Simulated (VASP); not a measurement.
Set up this calculation in VASP 6.6.1, as the native input.

```
Task                   : single point
Functional             : PBEsol
Potentials or basis    : VASP PAW PBE potentials, release 64 (Si)
Cutoff                 : 520 eV
k mesh                 : 7 × 7 × 5
Occupations            : fermi-dirac, width 0.02 eV
Spin                   : no spin polarisation
Dipole correction      : no
Further INCAR settings : ALGO = Normal; EDIFF = 1e-06; NBANDS = 16
```

The structure of Si lies in POSCAR:

```
Si
1.0
    2.7169994272      2.7169994272      0.0000000000
   -2.7169994272      2.7169994272      0.0000000000
    0.0000000000      0.0000000000      5.4339988544
Si
4
Direct
    0.2500000000      0.5000000000      0.3750000000
    0.7500000000      0.0000000000      0.8750000000
    0.2500000000      0.0000000000      0.1250000000
    0.7500000000      0.5000000000      0.6250000000
```

The input as run:

INCAR

```
ALGO = Normal ; EDIFF = 1E-6
ENCUT = 520 ; GGA = PS
ISIF = 2 ; ISMEAR = -1
LASPH = T ; LCHARG = T
LELF = T ; LREAL = F
LVHAR = T ; LWAVE = F
NBANDS = 16 ; NELM = 60
PREC = Accurate ; SIGMA = 0.02
```

KPOINTS

```
k-points
0
Gamma
  7 7 5
```

Potentials or basis: VASP PAW PBE potentials, release 64 (Si).

Run with:

```bash
$ cat potpaw_PBE.64/Si/POTCAR > POTCAR
$ mpirun -np 1 vasp_std > vasp.out
```

It gave:

| Quantity | Value |
| --- | --- |
| Pressure | 0.1 GPa |
| Band gap on the k mesh | 0.46 eV |

Caveat: the PAW data sets were made with another functional, which shifts forces and pressure a little; an odd mesh through Γ misses points on the zone boundary, where band edges can lie.

Run time: 23 s on 1 thread of Intel(R) Xeon(R) Platinum 8488C (Sapphire Rapids) (shared host), peak memory 0.18 GiB.
